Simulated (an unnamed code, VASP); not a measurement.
**Two plane-wave programs on NbAs**

```
CELL_PARAMETERS angstrom
-1.72585 1.72585 5.84000
1.72585 -1.72585 5.84000
1.72585 1.72585 -5.84000
ATOMIC_POSITIONS crystal
Nb 0.50000 0.00000 0.50000
Nb 0.75000 0.75000 0.00000
As 0.91600 0.41600 0.50000
As 0.16600 0.16600 0.00000
```

Alike in both runs: task relaxation of cell and atoms; functional RPBE; k mesh 11 × 11 × 11; occupations fermi-dirac, width 0.05 eV; no spin polarisation.

|  | VASP | unnamed code |
| --- | --- | --- |
| version | VASP 6.6.1 | unnamed code |
| potentials or method | VASP PAW PBE potentials, release 64 (Nb_sv, As) | unnamed-code PAW |
| plane-wave cutoff (eV) | 600 | 420 |
| valence electrons in the cell | 36 | 56 |

VASP gave:

| Quantity | Value |
| --- | --- |
| relaxed volume (Å³/atom) | 18.00 |
| relaxed length of the cell vector where the two differ most in proportion (Å) | 6.402 |

**Question.** What did the unnamed code give for the same quantities?

**Answer.** Relaxed volume (Å³/atom): 18.01; relaxed length of the cell vector where the two differ most in proportion (Å): 6.408.

VASP's potentials were made for PBE, not for RPBE. VASP's potentials hold 36 valence electrons a cell and the unnamed code's 56, so a difference there can come from the potentials and not from the codes.

Noted on the unnamed code's run: the plane-wave basis is chosen anew once the cell has moved, so the energies of steps on either side of that aren't comparable.

Cost of the runs:

|  | VASP | unnamed code |
| --- | --- | --- |
| wall time | not given | 32 s |
| run on | 1 core | 2 threads |
| processor | Intel Xeon 6975P-C (Granite Rapids) | Intel Xeon Platinum 8488C (Sapphire Rapids) |
| launch command | `mpirun -np 1 vasp_std > vasp.out` | `dft run input.yaml --threads 2 --pin off --max-ram 5632MiB --backend cpu --events-out ev --progress --plain --runs-dir out` |

Each time is that of a single run on a shared host, so it is rough. The unnamed code's time covers its whole relaxation, of 5 steps. The unnamed code was a development build. These times show the scale of the cost.
